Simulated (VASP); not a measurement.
A run of VASP 6.6.1 is set up as follows.

Contents of INCAR:

```
ALGO = Normal
EDIFF = 1E-6
ENCUT = 500
GGA_COMPAT = F
ISIF = 2
ISMEAR = 0
LASPH = T
LCHARG = F
LREAL = F
LWAVE = F
NBANDS = 16
NELM = 120
PREC = Accurate
SIGMA = 0.02
```

The input KPOINTS:

```
k-points
0
Gamma
  10 10 10
```

Contents of POSCAR:

```
InP
1.0
    0.0000000000      2.9134982537      2.9134982537
    2.9134982537      0.0000000000      2.9134982537
    2.9134982537      2.9134982537      0.0000000000
In P
1 1
Direct
    0.0000000000      0.0000000000      0.0000000000
    0.2500000000      0.2500000000      0.2500000000
```

Potentials or basis: VASP PAW LDA potentials, release 64 (In_d, P).

Launch:

```console
$ cat potpaw_LDA.64/In_d/POTCAR potpaw_LDA.64/P/POTCAR > POTCAR
$ mpirun -np 1 vasp_std > vasp.out
```

Question: What does it give for the pressure?

Answer: 0.0 GPa.

Question: Predict the band gap on the k mesh.

Answer: 0.61 eV.

Caveat: semilocal functionals underestimate gaps, and a narrow one can read as zero; spin-orbit coupling is left out, which moves the levels of the heavy elements.

Time and hardware: the LDA single point behind this (2 atoms in its input) took 26 s on one MPI rank of Intel Xeon 8481C. The host was shared with other jobs, which can slow a run.
